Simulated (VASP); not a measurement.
# Co (Im-3m) in VASP: notebook

Runs on Co. Level: LDA. Tasks: single point.

All numbers are computed with VASP 6.6.1; they aren't measurements. Logs are shortened: lines on timing, memory, paths and dates and some standing lists are left out, and cuts for length are marked.

**1. The cell of the first run**

It takes space group Im-3m (No. 229, cubic). Conventional cell: a = 2.586 Å, b = 2.586 Å, c = 2.586 Å, α = 90.00°, β = 90.00°, γ = 90.00°. Within 3.0 Å of Co (site symmetry m-3m) lie 14 Co at 2.24 to 2.59 Å.

This isn't the form of Co at room conditions, which is hcp.

**2. Single point, LDA (8.65 Å³/atom)**

Contents of INCAR:

```
ALGO = Normal ; EDIFF = 1E-7
ENCUT = 520 ; GGA = CA
ISIF = 2 ; ISMEAR = -1
LASPH = True ; LCHARG = True
LELF = True ; LREAL = False
LVHAR = True ; LWAVE = False
NBANDS = 10 ; NELM = 80
PREC = Accurate ; SIGMA = 0.1
```

Contents of KPOINTS:

```
k-points
0
Gamma
  18 18 18
```

Contents of POSCAR:

```
Co
1.0
   -1.2930524184      1.2930524184      1.2930524184
    1.2930524184     -1.2930524184      1.2930524184
    1.2930524184      1.2930524184     -1.2930524184
Co
1
Direct
    0.0000000000      0.0000000000      0.0000000000
```

Potentials or basis: VASP PAW LDA potentials, release 64 (Co).

The run is started by

```console
$ cat potpaw_LDA.64/Co/POTCAR > POTCAR
$ mpirun -np 1 vasp_std > vasp.out
```

OUTCAR:

```text
EDIFF = 1E-7
   ENCUT = 520
   GGA = CA
   ISIF = 2
   ISMEAR = -1
   LASPH = True
   LREAL = False
   NELM = 80
   PREC = Accurate

 ion  position               nearest neighbor table
   1  0.000  0.000  0.000-

  LATTYP: Found a body centered cubic cell.
 ALAT       =     2.5861048368

  Lattice vectors:

 A1 = (  -1.2930524184,   1.2930524184,   1.2930524184)
 A2 = (   1.2930524184,  -1.2930524184,   1.2930524184)
 A3 = (   1.2930524184,   1.2930524184,  -1.2930524184)

Analysis of symmetry for initial positions (statically):
=====================================================================
 Subroutine PRICEL returns:
 Original cell was already a primitive cell.

 Routine SETGRP: Setting up the symmetry group for a
 body centered cubic supercell.

 Subroutine GETGRP returns: Found 48 space group operations
 (whereof 48 operations were pure point group operations)
 out of a pool of 48 trial point group operations.

The static configuration has the point symmetry O_h .

Analysis of symmetry for dynamics (positions and initial velocities):
=====================================================================
 Subroutine PRICEL returns:
 Original cell was already a primitive cell.

 Routine SETGRP: Setting up the symmetry group for a
 body centered cubic supercell.

 Subroutine GETGRP returns: Found 48 space group operations
 (whereof 48 operations were pure point group operations)
 out of a pool of 48 trial point group operations.

The dynamic configuration has the point symmetry O_h .

 Subroutine INISYM returns: Found 48 space group operations
 (whereof 48 operations are pure point group operations),
 and found     1 'primitive' translations

----------------------------------------------------------------------------------------

                                     Primitive cell

  volume of cell :       8.6479

  direct lattice vectors                    reciprocal lattice vectors
    -1.293052418  1.293052418  1.293052418     0.000000000  0.386681926  0.386681926
     1.293052418 -1.293052418  1.293052418     0.386681926  0.000000000  0.386681926
     1.293052418  1.293052418 -1.293052418     0.386681926  0.386681926  0.000000000

  length of vectors
     2.239632486  2.239632486  2.239632486     0.546850825  0.546850825  0.546850825

  position of ions in fractional coordinates (direct lattice)
     0.000000000  0.000000000  0.000000000

  ion indices of the primitive-cell ions
   primitive index   ion index
                 1           1

----------------------------------------------------------------------------------------

 KPOINTS: k-points

Automatic generation of k-mesh.
 Grid dimensions read from file:
 generate k-points for:   18   18   18

 Generating k-lattice:

  Cartesian coordinates                     Fractional coordinates (reciprocal lattice)
     0.000000000  0.021482329  0.021482329     0.055555556  0.000000000  0.000000000
     0.021482329  0.000000000  0.021482329     0.000000000  0.055555556  0.000000000
     0.021482329  0.021482329  0.000000000     0.000000000  0.000000000  0.055555556

  Length of vectors
     0.030380601  0.030380601  0.030380601

  Shift w.r.t. Gamma in fractional coordinates (k-lattice)
     0.000000000  0.000000000  0.000000000

 Subroutine IBZKPT returns following result:
 ===========================================

 Found    195 irreducible k-points:

 Following reciprocal coordinates:
            Coordinates               Weight
  0.000000  0.000000  0.000000      1.000000
  0.055556  0.000000  0.000000     12.000000
  0.111111  0.000000  0.000000     12.000000
  0.166667  0.000000  0.000000     12.000000
  0.222222  0.000000  0.000000     12.000000
  0.277778  0.000000  0.000000     12.000000
[... 16 lines left out ...]
  0.333333  0.111111  0.000000     48.000000
  0.388889  0.111111  0.000000     48.000000
 [... further k-points ...]
   k-points           NKPTS =    195   k-points in BZ     NKDIM =    195   number of bands    NBANDS=     10
   number of dos      NEDOS =    301   number of ions     NIONS =      1
   total plane-waves  NPLWV =   5832
   dimension x,y,z NGX =    18 NGY =   18 NGZ =   18
   dimension x,y,z NGXF=    36 NGYF=   36 NGZF=   36
   ions per type =               1
   NGX,Y,Z   is equivalent  to a cutoff of  13.36, 13.36, 13.36 a.u.
   NGXF,Y,Z  is equivalent  to a cutoff of  26.72, 26.72, 26.72 a.u.
 SYSTEM =  unknown system
   PREC   = accura    normal or accurate (medium, high low for compatibility)
   ISTART =      0    job   : 0-new  1-cont  2-samecut
   ICHARG =      2    charge: 1-file 2-atom 10-const
   ISPIN  =      1    spin polarized calculation?
   LNONCOLLINEAR =      F non collinear calculations
   LSORBIT =      F    spin-orbit coupling
   LASPH  =      T    aspherical Exc in radial PAW
   ENCUT  =  520.0 eV  38.22 Ry    6.18 a.u.   4.16  4.16  4.16*2*pi/ulx,y,z
   NELM   =     80;   NELMIN=  2; NELMDL= -5     # of ELM steps
   EDIFF  = 0.1E-06   stopping-criterion for ELM
   LREAL  =      F    real-space projection
   EDIFFG = 0.1E-05   stopping-criterion for IOM
   NSW    =      0    number of steps for IOM
   IBRION =     -1    ionic relax: 0-MD 1-quasi-New 2-CG
   NFREE  =      0    steps in history (QN), initial steepest desc. (CG)
   ISIF   =      2    stress and relaxation
   ISYM   =      2    0-nonsym 1-usesym 2-fastsym
   POTIM  = 0.5000    time-step for ionic-motion
   TEBEG  =    0.0;   TEEND  =   0.0 temperature during run
   PSTRESS=    0.0 pullay stress
   NELECT =       9.0000    total number of electrons
   NUPDOWN=      -1.0000    fix difference up-down
   EMIN   =  10.00;   EMAX   =-10.00  energy-range for DOS
   EFERMI =   0.00;   METHOD = LEGACY
   ISMEAR =    -1;   SIGMA  =   0.10  broadening in eV -4-tet -1-fermi 0-gaus
   EFERMI_NEDOS =   21; number of points for ismear=-14 and -15
   IALGO  =     38    algorithm
   IMIX   =      4    mixing-type and parameters
     AMIX     =   0.40;   BMIX     =  1.00
     AMIX_MAG =   1.60;   BMIX_MAG =  1.00
  volume/ion in A,a.u.               =       8.65        58.36
  Fermi-wavevector in a.u.,A,eV,Ry     =   1.659025  3.135102 37.448175  2.752363
  Thomas-Fermi vector in A             =   2.746505
   LORBIT       =      0    0 simple, 1 ext, 2 COOP (PROOUT), +10 PAW based schemes
   GGA     = CA    functional components
   LHFCALC =     F    Hartree Fock is set to
   AEXX    =    0.0000 exact exchange contribution
   IVDW    =     0    specifies the selected vdW correction
   LEPSILON=     F    determine dielectric tensor
   LRPA    =     F    only Hartree local field effects (RPA)
 non-spin polarized calculation
  energy-cutoff  :      520.00
  volume of cell :        8.65
 maximum number of plane-waves:       241
 NGX is ok and might be reduce to    18
   NGX =  9   NGY =  9   NGZ =  9

 number of electron       8.9999997 magnetization

 Free energy of the ion-electron system (eV)
  ---------------------------------------------------
  ext. energy  EPLUGINS =         0.00000000
  ---------------------------------------------------
  free energy    TOTEN  =        -7.68995677 eV

  energy without entropy =       -7.59943860  energy(sigma->0) =       -7.64469768

 E-fermi :  13.6139     XC(G=0): -15.1310

 val. band max:       13.6086936966   @ k =   0.3333   0.1667   0.0556
 cond. band min:      13.6141065667   @ k =   0.2778   0.0556  -0.0000
 fundamental gap:      0.0054128701
 Fermi energy:        13.6138826771

 k-point     1 :       0.0000    0.0000    0.0000
  band No.  band energies     occupation
      1       3.3804      2.00000
      2      11.1434      2.00000
      3      11.1434      2.00000
      4      11.1434      2.00000
      5      13.2299      1.95790
      6      13.2299      1.95790
      7      41.6256      0.00000
      8      41.6256      0.00000
      9      41.6256      0.00000
     10      49.0198      0.00000

 k-point     2 :       0.0556    0.0000    0.0000
  band No.  band energies     occupation
      1       3.5364      2.00000
      2      11.0932      2.00000
      3      11.1377      2.00000
      4      11.2364      2.00000
      5      13.1760      1.97524
      6      13.2338      1.95628
      7      40.9044      0.00000
      8      41.4936      0.00000
      9      41.6247      0.00000
     10      48.4235      0.00000

 k-point     3 :       0.1111    0.0000    0.0000
  band No.  band energies     occupation
      1       3.9935      2.00000
      2      10.9504      2.00000
      3      11.1085      2.00000
      4      11.5088      2.00000
      5      13.0469      1.99313
      6      13.2465      1.95047
      7      39.0921      0.00000
      8      40.9693      0.00000
      9      41.6223      0.00000
     10      47.7733      0.00000

 k-point     4 :       0.1667    0.0000    0.0000
  band No.  band energies     occupation
      1       4.7148      2.00000
      2      10.7365      2.00000
      3      11.0331      2.00000
      4      11.9405      2.00000
      5      12.9247      1.99797
      6      13.2710      1.93721
      7      36.6651      0.00000
      8      39.9412      0.00000
      9      41.6190      0.00000
     10      46.0499      0.00000

 k-point     5 :       0.2222    0.0000    0.0000
  band No.  band energies     occupation
      1       5.6208      2.00000
      2      10.4815      2.00000
      3      10.9382      2.00000
      4      12.4965      1.99997
      5      12.8845      1.99864
      6      13.3091      1.90936
      7      33.9321      0.00000
      8      38.6204      0.00000
      9      41.6153      0.00000
     10      43.9122      0.00000

 k-point     6 :       0.2778    0.0000    0.0000
  band No.  band energies     occupation
      1       6.5493      2.00000
      2      10.2184      2.00000
      3      10.9800      2.00000
      4      12.9369      1.99771
      5      13.1255      1.98498
      6      13.3601      1.85356
      7      31.1131      0.00000
      8      37.2901      0.00000
      9      41.6117      0.00000
     10      41.9733      0.00000
[... 183 lines left out ...]
 k-point    21 :       0.2222    0.1111   -0.0000
  band No.  band energies     occupation
      1       6.9239      2.00000
      2      10.2305      2.00000
      3      10.6129      2.00000
      4      12.7965      1.99944
      5      13.4285      1.72912
      6      13.6769      0.69484
      7      31.3110      0.00000
      8      34.9654      0.00000
      9      40.0397      0.00000
     10      42.9394      0.00000

 k-point    22 :       0.2778    0.1111    0.0000
  band No.  band energies     occupation
      1       7.6046      2.00000
      2       9.9991      2.00000
      3      10.8678      2.00000
      4      12.9186      1.99809
      5      13.5512      1.30366
      6      14.4335      0.00055
      7      28.5928      0.00000
      8      33.9682      0.00000
      9      38.6438      0.00000
     10      42.9955      0.00000

 k-point    23 :       0.3333    0.1111    0.0000
  band No.  band energies     occupation
      1       7.8869      2.00000
      2       9.8251      2.00000
      3      11.4491      2.00000
      4      13.0591      1.99224
      5      13.6686      0.73287
      6      15.2881      0.00000
      7      26.0998      0.00000
      8      33.2055      0.00000
      9      37.5734      0.00000
     10      43.0223      0.00000

 k-point    24 :       0.3889    0.1111    0.0000
  band No.  band energies     occupation
      1       7.9312      2.00000
      2       9.7169      2.00000
      3      11.9935      2.00000
      4      13.1392      1.98279
      5      13.8386      0.19126
      6      16.1286      0.00000
      7      24.1439      0.00000
      8      32.7205      0.00000
      9      36.8942      0.00000
     10      43.0348      0.00000

 [... further k-points ...]

------------------------ aborting loop because EDIFF is reached ----------------------------------------

  FORCE on cell =-STRESS in cart. coord.  units (eV):
  Direction    XX          YY          ZZ          XY          YZ          ZX
  --------------------------------------------------------------------------------------
  -------------------------------------------------------------------------------------
  Total        2.6440794      2.6440794      2.6440794      0.0000000     -0.0000000      0.0000000
  in kB      489.8653250    489.8653250    489.8653250      0.0000000     -0.0000000      0.0000000
  external PRESSURE =     489.8653250 kB  Pullay stress =       0.0000000 kB

 VOLUME and BASIS-vectors are now :
 -----------------------------------------------------------------------------
  energy-cutoff  :      520.00
  volume of cell :        8.65
      direct lattice vectors                 reciprocal lattice vectors
    -1.293052418  1.293052418  1.293052418     0.000000000  0.386681926  0.386681926
     1.293052418 -1.293052418  1.293052418     0.386681926  0.000000000  0.386681926
     1.293052418  1.293052418 -1.293052418     0.386681926  0.386681926  0.000000000

 POSITION                                       TOTAL-FORCE (eV/Angst)
 -----------------------------------------------------------------------------------
      0.00000      0.00000      0.00000         0.000000      0.000000     -0.000000
 -----------------------------------------------------------------------------------
    total drift:                                0.000000     -0.000000      0.000000

  FREE ENERGIE OF THE ION-ELECTRON SYSTEM (eV)
  ---------------------------------------------------
  free  energy   TOTEN  =        -7.6899567658 eV

  energy  without entropy=       -7.5994385980  energy(sigma->0) =       -7.64469768
```

Run time: 24 s. Hardware: 1 thread of AMD EPYC 7R13, shared host; peak memory 0.1 GiB.

Results:

```
Free energy            : -7.6900 eV
Pressure               : 49.0 GPa
Band gap on the k mesh : zero (an odd number of electrons rules out a gap without spin polarisation)
```

Levels at points of the mesh, in eV from the Fermi level:
```
           k point  band 1  band 2  band 3  band 4  band 5  band 6  band 7  band 8  band 9  band 10
(0.00, 0.00, 0.00)  -10.23   -2.47   -2.47   -2.47   -0.38   -0.38   28.01   28.01   28.01    35.41
(0.50, 0.00, 0.00)   -6.01   -3.99   -0.41   -0.09    0.36    1.21    9.70   20.88   24.30    27.99
(0.50, 0.50, 0.50)   -5.79   -5.79    0.84    0.84    0.84   11.75   11.75   11.75   18.92    18.92
```

Caveat: the cell stands under pressure; the run has no spin polarisation. Spin polarisation is off, so any magnetic state and its effect on volume and gap are missing.

(Part 1 of 2 ends here.)
